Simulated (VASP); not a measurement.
# ZnSi11N15 (a cell with a defect) in VASP: further runs, part 2 of 2

VASP 6.6.1.

## (3) Single point, PBE

INCAR reads:

```
SYSTEM = ZnSi11N15
PREC     = Accurate       ! precision mode
ENCUT    = 520            ! plane-wave cutoff, eV
EDIFF    = 1E-6           ! SCF threshold, eV
ISMEAR   = -1             ! smearing method
SIGMA    = 0.01           ! smearing width, eV
LREAL    = .FALSE.        ! projectors in reciprocal space
LASPH    = .TRUE.         ! aspherical terms in the spheres
NELM     = 120            ! most SCF steps
ALGO     = Normal         ! electronic algorithm
ISIF     = 2              ! what is computed and relaxed
LWAVE    = .FALSE.        ! write WAVECAR
LCHARG   = .FALSE.        ! write CHGCAR
GGA      = PE             ! functional
NELECT   = 130.0        
NBANDS   = 84             ! bands
GGA_COMPAT= .FALSE.
```

KPOINTS reads:

```
Automatic mesh
0
Gamma
  1 1 1
  0.25 0.25 0.25
```

POSCAR reads:

```
ZnSi11N15
1.0
    7.6633883300      0.0000000000      0.0000000000
   -3.8316941700      6.6366889800      0.0000000000
    0.0000000000      0.0000000000      5.8522780000
Si N Zn
11 15 1
Direct
    0.2567735833      0.8484950880      0.3922033437
    0.3953207075      0.2333148359      0.1311713148
    0.8296203641      0.5890955583      0.1315258776
    0.1678569337      0.4176906600      0.3701351850
    0.5942036593      0.7585032258      0.3652517874
    0.7708365260      0.1694471450      0.1250309708
    0.2463628531      0.8362695640      0.8742250454
    0.8730789785      0.6658546172      0.6281075506
    0.1670452592      0.4093801907      0.8783613834
    0.5913254547      0.7597405898      0.8804234864
    0.7773872367      0.1501106957      0.6127646363
    0.3411874720      0.6786710984      0.3795123882
    0.6623958263      0.3276264726      0.1421567807
    0.9849764109      0.6947831990      0.3737918807
    0.3168045600      0.9770170065      0.1296493434
    0.6617822266      0.6793715983      0.1207533203
    0.3115653251      0.3088568722      0.3570257599
    0.0207527618      0.3616325863      0.1226548021
    0.7453770660      0.0160571032      0.3595772450
    0.3371770144      0.6703002074      0.8756444926
    0.9783518555      0.6865070841      0.8845629001
    0.5802398901      1.1903028790      0.5659435522
    0.6611577349      0.6818977074      0.6252838638
    0.3024514335      0.2910779767      0.8981816995
    0.0250403123      0.3458863308      0.6237781254
    0.7156063466      0.0220509053      0.8737985448
    0.4485213996      0.3258435052      0.6338128503
```

Potentials or basis: VASP PAW PBE potentials, release 64 (Si, N, Zn).

Command:

```console
$ cat potpaw_PBE.64/Si/POTCAR potpaw_PBE.64/N/POTCAR potpaw_PBE.64/Zn/POTCAR > POTCAR
$ mpirun -np 1 vasp_std > vasp.out
```

OUTCAR:

```text
SYSTEM = ZnSi11N15
   PREC = Accurate
   ENCUT = 520
   EDIFF = 1E-6
   ISMEAR = -1
   LREAL = .FALSE.
   LASPH = .TRUE.
   NELM = 120
   ISIF = 2
   GGA = PE
   NELECT = 130.0

 ion  position               nearest neighbor table
   1  0.257  0.848  0.392-  12 1.72  15 1.76  14 1.81   7 2.82   8 2.90   5 3.00   2 3.00   4 3.02
                             7 3.03
   2  0.395  0.233  0.131-  17 1.69  24 1.70  15 1.74  13 1.80  27 2.98   1 3.00  27 3.01   7 3.06
                             9 3.07   3 3.07   4 3.07
   3  0.830  0.589  0.132-  16 1.74  13 1.76  21 1.76  14 1.77   8 2.95   8 2.99   6 3.02   5 3.03
                             2 3.07  10 3.10
   4  0.168  0.418  0.370-  17 1.68  18 1.75  25 1.76  12 1.76   9 2.88   9 2.97   5 2.99  27 3.00
                            11 3.01   1 3.02   6 3.02   2 3.07
   5  0.594  0.759  0.365-  19 1.72  12 1.72  16 1.73  23 1.80  10 2.84  11 2.98   8 2.99   4 2.99
                             1 3.00  10 3.02   3 3.03   6 3.08
   6  0.771  0.169  0.125-  18 1.74  19 1.75  26 1.77  13 1.78  11 2.86  11 3.00   3 3.02   9 3.02
                             4 3.02   5 3.08  10 3.08
   7  0.246  0.836  0.874-  20 1.73  15 1.76  21 1.78   1 2.82   8 2.87  10 2.98   9 3.01   1 3.03
                             2 3.06
   8  0.873  0.666  0.628-  21 1.67  14 1.68  23 1.69   7 2.87   1 2.90   3 2.95  27 2.98  10 2.99
                             3 2.99   5 2.99
   9  0.167  0.409  0.878-  24 1.69  18 1.74  20 1.76  25 1.76   4 2.88  27 2.91   4 2.97  10 3.01
                             7 3.01   6 3.02  11 3.06   2 3.07
  10  0.591  0.760  0.880-  20 1.71  16 1.73  26 1.74  23 1.79   5 2.84   7 2.98   8 2.99   9 3.01
                             5 3.02  11 3.03   6 3.08   3 3.10
  11  0.777  0.150  0.613-  22 1.71  25 1.73  26 1.75  19 1.75   6 2.86   5 2.98   6 3.00   4 3.01
                            10 3.03   9 3.06
  12  0.341  0.679  0.380-   5 1.72   1 1.72   4 1.76
  13  0.662  0.328  0.142-   3 1.76   6 1.78   2 1.80
  14  0.985  0.695  0.374-   8 1.68   3 1.77   1 1.81
  15  0.317  0.977  0.130-   2 1.74   1 1.76   7 1.76
  16  0.662  0.679  0.121-  10 1.73   5 1.73   3 1.74
  17  0.312  0.309  0.357-   4 1.68   2 1.69  27 1.90
  18  0.021  0.362  0.123-   6 1.74   9 1.74   4 1.75
  19  0.745  0.016  0.360-   5 1.72  11 1.75   6 1.75
  20  0.337  0.670  0.876-  10 1.71   7 1.73   9 1.76
  21  0.978  0.687  0.885-   8 1.67   3 1.76   7 1.78
  22  0.580  0.190  0.566-  11 1.71  27 1.82
  23  0.661  0.682  0.625-   8 1.69  10 1.79   5 1.80  27 2.38
  24  0.302  0.291  0.898-   9 1.69   2 1.70  27 1.85
  25  0.025  0.346  0.624-  11 1.73   4 1.76   9 1.76
  26  0.716  0.022  0.874-  10 1.74  11 1.75   6 1.77
  27  0.449  0.326  0.634-  22 1.82  24 1.85  17 1.90  23 2.38   9 2.91   2 2.98   8 2.98   4 3.00
                             2 3.01

  LATTYP: Found a hexagonal cell.
 ALAT       =     7.6633883300
 C/A-ratio  =     0.7636671597

  Lattice vectors:

 A1 = (   7.6633883300,   0.0000000000,   0.0000000000)
 A2 = (  -3.8316941700,   6.6366889800,   0.0000000000)
 A3 = (   0.0000000000,   0.0000000000,   5.8522780000)

Analysis of symmetry for initial positions (statically):
=====================================================================
 Subroutine PRICEL returns:
 Original cell was already a primitive cell.

 Routine SETGRP: Setting up the symmetry group for a
 hexagonal supercell.

 Subroutine GETGRP returns: Found  1 space group operations
 (whereof  1 operations were pure point group operations)
 out of a pool of 24 trial point group operations.

The static configuration has the point symmetry C_1 .

Analysis of symmetry for dynamics (positions and initial velocities):
[... 125 lines left out ...]
   number of dos      NEDOS =    301   number of ions     NIONS =     27
   total plane-waves  NPLWV = 172800
   dimension x,y,z NGX =    60 NGY =   60 NGZ =   48
   dimension x,y,z NGXF=   120 NGYF=  120 NGZF=   96
   ions per type =              11  15   1
   NGX,Y,Z   is equivalent  to a cutoff of  13.02, 13.02, 13.64 a.u.
   NGXF,Y,Z  is equivalent  to a cutoff of  26.03, 26.03, 27.27 a.u.
 SYSTEM =  ZnSi11N15
   PREC   = accura    normal or accurate (medium, high low for compatibility)
   ISTART =      0    job   : 0-new  1-cont  2-samecut
   ICHARG =      2    charge: 1-file 2-atom 10-const
   ISPIN  =      1    spin polarized calculation?
   LNONCOLLINEAR =      F non collinear calculations
   LSORBIT =      F    spin-orbit coupling
   LASPH  =      T    aspherical Exc in radial PAW
   ENCUT  =  520.0 eV  38.22 Ry    6.18 a.u.  14.25 14.25 10.88*2*pi/ulx,y,z
   NELM   =    120;   NELMIN=  2; NELMDL= -5     # of ELM steps
   EDIFF  = 0.1E-05   stopping-criterion for ELM
   LREAL  =      F    real-space projection
   EDIFFG = 0.1E-04   stopping-criterion for IOM
   NSW    =      0    number of steps for IOM
   IBRION =     -1    ionic relax: 0-MD 1-quasi-New 2-CG
   NFREE  =      0    steps in history (QN), initial steepest desc. (CG)
   ISIF   =      2    stress and relaxation
   ISYM   =      2    0-nonsym 1-usesym 2-fastsym
   POTIM  = 0.5000    time-step for ionic-motion
   TEBEG  =    0.0;   TEEND  =   0.0 temperature during run
   PSTRESS=    0.0 pullay stress
   NELECT =     130.0000    total number of electrons
   NUPDOWN=      -1.0000    fix difference up-down
   EMIN   =  10.00;   EMAX   =-10.00  energy-range for DOS
   EFERMI =   0.00;   METHOD = LEGACY
   ISMEAR =    -1;   SIGMA  =   0.01  broadening in eV -4-tet -1-fermi 0-gaus
   EFERMI_NEDOS =   21; number of points for ismear=-14 and -15
   IALGO  =     38    algorithm
   IMIX   =      4    mixing-type and parameters
     AMIX     =   0.40;   BMIX     =  1.00
     AMIX_MAG =   1.60;   BMIX_MAG =  1.00
  volume/ion in A,a.u.               =      11.02        74.39
  Fermi-wavevector in a.u.,A,eV,Ry     =   1.242101  2.347230 20.991267  1.542815
  Thomas-Fermi vector in A             =   2.376470
   LORBIT       =      0    0 simple, 1 ext, 2 COOP (PROOUT), +10 PAW based schemes
   GGA     = PE    functional components
   LHFCALC =     F    Hartree Fock is set to
   AEXX    =    0.0000 exact exchange contribution
   IVDW    =     0    specifies the selected vdW correction
   LEPSILON=     F    determine dielectric tensor
   LRPA    =     F    only Hartree local field effects (RPA)
 non-spin polarized calculation
  energy-cutoff  :      520.00
  volume of cell :      297.64
 maximum number of plane-waves:      8005
 NGX is ok and might be reduce to    60
   NGX = 29   NGY = 29   NGZ = 21

 number of electron     130.0000008 magnetization

 Free energy of the ion-electron system (eV)
  ---------------------------------------------------
  ext. energy  EPLUGINS =         0.00000000
  ---------------------------------------------------
  free energy    TOTEN  =      -211.36777390 eV

  energy without entropy =     -211.36720211  energy(sigma->0) =     -211.36748801

 E-fermi :   6.0183     XC(G=0): -10.6155

 val. band max:        5.9772225809   @ k =  -0.2500  -0.2500   0.2500
 cond. band min:       6.0599124251   @ k =  -0.2500  -0.2500   0.2500
 fundamental gap:      0.0826898443
 Fermi energy:         6.0183191967

 k-point     1 :       0.2500    0.2500    0.2500
  band No.  band energies     occupation
      1     -11.7498      2.00000
      2     -11.0770      2.00000
      3     -10.7998      2.00000
      4     -10.4758      2.00000
      5     -10.1071      2.00000
      6      -9.8517      2.00000
[... 469 lines left out ...]
     76      11.9795      0.00000
     77      12.1315      0.00000
 [bands above 77 left out]

------------------------ aborting loop because EDIFF is reached ----------------------------------------

  FORCE on cell =-STRESS in cart. coord.  units (eV):
  Direction    XX          YY          ZZ          XY          YZ          ZX
  --------------------------------------------------------------------------------------
  -------------------------------------------------------------------------------------
  Total        3.1449829     -5.6947505     -7.8174370     -3.9698435     -1.0703418     -3.4975266
  in kB       16.9290123    -30.6540626    -42.0801934    -21.3691240     -5.7615032    -18.8267067
  external PRESSURE =     -18.6017479 kB  Pullay stress =       0.0000000 kB

 VOLUME and BASIS-vectors are now :
 -----------------------------------------------------------------------------
  energy-cutoff  :      520.00
  volume of cell :      297.64
      direct lattice vectors                 reciprocal lattice vectors
     7.663388330  0.000000000  0.000000000     0.130490582  0.075338772  0.000000000
    -3.831694170  6.636688980  0.000000000     0.000000000  0.150677545  0.000000000
     0.000000000  0.000000000  5.852278000     0.000000000  0.000000000  0.170873632

 POSITION                                       TOTAL-FORCE (eV/Angst)
 -----------------------------------------------------------------------------------
     -1.28342      5.63120      2.29528        -0.053809     -0.041287     -0.135502
      2.13550      1.54844      0.76765        -0.218325      0.144809      0.222641
      4.10047      3.90964      0.76973        -0.110571     -0.053188     -0.081784
     -0.31411      2.77208      2.16613         0.073894     -0.089787      0.061113
      1.64726      5.03395      2.13755         0.097500     -0.110137     -0.046600
      5.25795      1.12457      0.73172         0.144376      0.045776     -0.083117
[... 19 lines left out ...]
      5.39948      0.14635      5.11371         0.000172      0.115953      0.126046
      2.18866      2.16252      3.70925        -0.074750      0.000176     -0.172248
 -----------------------------------------------------------------------------------
    total drift:                                0.001082     -0.001089     -0.000540

  FREE ENERGIE OF THE ION-ELECTRON SYSTEM (eV)
  ---------------------------------------------------
  free  energy   TOTEN  =      -211.3677739050 eV

  energy  without entropy=     -211.3672021071  energy(sigma->0) =     -211.36748801
```

Wall time 5.5 min (1 thread of Intel Xeon Platinum 8375C at 2.90GHz (Ice Lake), shared host); peak memory 0.45 GiB.

What came out:

| Item | Value |
| --- | --- |
| Free energy | -211.3678 eV |
| Largest force | 0.344 eV/Å |

Forces on the atoms (eV/Å):
```
Si  -0.054 -0.041 -0.136
Si  -0.218  0.145  0.223
Si  -0.111 -0.053 -0.082
Si   0.074 -0.090  0.061
Si   0.098 -0.110 -0.047
Si   0.144  0.046 -0.083
Si   0.035 -0.096  0.162
Si   0.069 -0.008 -0.066
Si  -0.160  0.013 -0.100
Si   0.007 -0.057  0.047
Si   0.191  0.125 -0.077
N   -0.030  0.020  0.062
N    0.102  0.064 -0.211
N    0.018 -0.039  0.266
N    0.007 -0.125 -0.106
N    0.011  0.083  0.015
N    0.090 -0.047 -0.167
N   -0.115 -0.061  0.076
N   -0.130  0.083  0.014
N   -0.090  0.121 -0.001
N    0.120  0.027 -0.183
N    0.120 -0.022  0.141
N   -0.013  0.072  0.018
N    0.057 -0.135  0.136
N   -0.147 -0.029  0.082
N    0.000  0.116  0.126
Zn  -0.075  0.000 -0.172
```

Caveat: the cell carries a net charge on a neutralising background, which shifts energy and pressure; the cell is charged against a uniform background, so pressure and absolute levels hang on convention.

## (4) Single point, LDA

INCAR reads:

```
SYSTEM = ZnSi11N15
ALGO = Normal
EDIFF = 1E-6
ENCUT = 520
GGA = CA
GGA_COMPAT = .FALSE.
ISIF = 2
ISMEAR = -1
LASPH = .TRUE.
LCHARG = .FALSE.
LREAL = .FALSE.
LWAVE = .FALSE.
NBANDS = 84
NELECT = 130.0
NELM = 120
PREC = Accurate
SIGMA = 0.01
```

KPOINTS is that of step 3.

POSCAR reads:

```
ZnSi11N15
1.0
    7.6633883300      0.0000000000      0.0000000000
   -3.8316941700      6.6366889800      0.0000000000
    0.0000000000      0.0000000000      5.8522780000
Si N Zn
11 15 1
Direct
    0.2567736300      0.8484951500      0.3922034000
    0.3953207700      0.2333148400      0.1311712900
    0.8296203800      0.5890956200      0.1315258800
    0.1678569300      0.4176907000      0.3701351900
    0.5942036200      0.7585032500      0.3652517500
    0.7708365200      0.1694470900      0.1250309100
    0.2463628300      0.8362695700      0.8742250100
    0.8730790200      0.6658546800      0.6281075100
    0.1670452300      0.4093802600      0.8783614500
    0.5913255100      0.7597406200      0.8804234100
    0.7773872300      0.1501106800      0.6127645900
    0.3411875500      0.6786711400      0.3795123200
    0.6623958300      0.3276264300      0.1421567800
    0.9849763500      0.6947831600      0.3737918400
    0.3168045200      0.9770170300      0.1296494300
    0.6617822300      0.6793716100      0.1207533200
    0.3115653300      0.3088568100      0.3570256900
    0.0207527400      0.3616325900      0.1226547300
    0.7453771000      0.0160571000      0.3595772800
    0.3371770000      0.6703002700      0.8756445000
    0.9783518600      0.6865070300      0.8845628200
    0.5802398600      1.1903029100      0.5659435300
    0.6611577100      0.6818976400      0.6252838200
    0.3024514800      0.2910780300      0.8981816800
    0.0250403500      0.3458863900      0.6237780400
    0.7156063800      0.0220509800      0.8737985600
    0.4485214100      0.3258434500      0.6338128500
```

Potentials or basis: VASP PAW LDA potentials, release 64 (Si, N, Zn).

Command:

```console
$ cat potpaw_LDA.64/Si/POTCAR potpaw_LDA.64/N/POTCAR potpaw_LDA.64/Zn/POTCAR > POTCAR
$ mpirun -np 1 vasp_std > vasp.out
```

Run time: 3.8 min. Hardware: 1 thread of Intel Xeon Platinum 8375C at 2.90GHz (Ice Lake), shared host; peak memory 0.38 GiB.

The run converged. Its results:

- Free energy: -234.0381 eV
- Largest force: 0.542 eV/Å

Forces in eV/Å, atoms in the order of the input:
```
Si   0.014 -0.162 -0.456
Si  -0.221  0.144  0.237
Si  -0.132 -0.061 -0.086
Si   0.118 -0.086  0.061
Si   0.111 -0.098 -0.048
Si   0.165  0.079 -0.078
Si   0.074 -0.246  0.477
Si  -0.012 -0.024 -0.065
Si  -0.136  0.016 -0.092
Si   0.002 -0.053  0.047
Si   0.098  0.111 -0.103
N   -0.037  0.026  0.055
N    0.107  0.083 -0.192
N    0.027 -0.051  0.338
N    0.009 -0.148 -0.101
N   -0.017  0.111  0.024
N    0.217  0.097 -0.033
N   -0.056 -0.107  0.079
N   -0.328  0.081  0.052
N   -0.095  0.133 -0.002
N    0.138  0.037 -0.245
N   -0.008  0.103  0.201
N    0.014  0.057  0.022
N    0.224  0.066 -0.012
N   -0.089 -0.066  0.069
N   -0.045  0.089  0.118
Zn  -0.142 -0.136 -0.266
```

Levels at points of the mesh, in eV from the Fermi level:
| k point | band 61 | band 62 | band 63 | band 64 | band 65 | band 66 | band 67 | band 68 | band 69 | band 70 |
| --- | --- | --- | --- | --- | --- | --- | --- | --- | --- | --- |
| (0.25, 0.25, 0.25) | -1.02 | -0.84 | -0.60 | -0.50 | -0.15 | 0.15 | 2.62 | 2.94 | 3.82 | 4.81 |

Caveat: the cell carries a net charge on a neutralising background, which shifts energy and pressure; the cell is charged against a uniform background, so pressure and absolute levels hang on convention.

## (5) Single point, PBEsol

INCAR reads:

```
SYSTEM = ZnSi11N15
PREC = Accurate
ENCUT = 520
EDIFF = 1E-6
ISMEAR = -1
SIGMA = 0.01
LREAL = .False.
LASPH = .True.
NELM = 120
ALGO = Normal
ISIF = 2
LWAVE = .False.
LCHARG = .False.
GGA = PS
NBANDS = 84
NELECT = 130.0
GGA_COMPAT = .False.
```

KPOINTS is that of step 4.

POSCAR is that of step 4.

Potentials or basis: VASP PAW PBE potentials, release 64 (Si, N, Zn).

Command:

```console
$ cat potpaw_PBE.64/Si/POTCAR potpaw_PBE.64/N/POTCAR potpaw_PBE.64/Zn/POTCAR > POTCAR
$ mpirun -np 1 vasp_std > vasp.out
```

It took 4.5 min on 1 thread of Intel Xeon Platinum 8375C at 2.90GHz (Ice Lake), shared host; peak memory 0.45 GiB.

It converged, with:

```
Free energy   : -222.5890 eV
Largest force : 0.330 eV/Å
```

Forces on the atoms (eV/Å):
```
Si  -0.024 -0.032 -0.219
Si  -0.155  0.177  0.231
Si  -0.082 -0.089 -0.077
Si   0.052 -0.058  0.073
Si   0.100 -0.140 -0.028
Si   0.094  0.038 -0.076
Si   0.056 -0.111  0.255
Si   0.050 -0.083 -0.066
Si  -0.172  0.040 -0.119
Si   0.014 -0.072  0.032
Si   0.178  0.121 -0.079
N   -0.049  0.007  0.063
N    0.092  0.055 -0.180
N    0.078 -0.024  0.228
N    0.034 -0.144 -0.109
N    0.012  0.061  0.013
N    0.197  0.005 -0.018
N   -0.131 -0.041  0.082
N   -0.169  0.085  0.018
N   -0.111  0.114 -0.003
N    0.171  0.041 -0.147
N   -0.087  0.046  0.127
N   -0.063  0.033  0.016
N    0.172 -0.070 -0.014
N   -0.136 -0.014  0.081
N   -0.015  0.102  0.133
Zn  -0.105 -0.046 -0.214
```

Levels at points of the mesh, in eV from the Fermi level:
```tsv
k point	band 61	band 62	band 63	band 64	band 65	band 66	band 67	band 68	band 69	band 70
(0.25, 0.25, 0.25)	-1.02	-0.84	-0.60	-0.51	-0.16	0.16	2.65	2.98	3.87	4.83
```

Caveat: the cell carries a net charge on a neutralising background, which shifts energy and pressure; the cell is charged against a uniform background, so pressure and absolute levels hang on convention; the PAW data sets were made with another functional, which shifts forces and pressure a little.
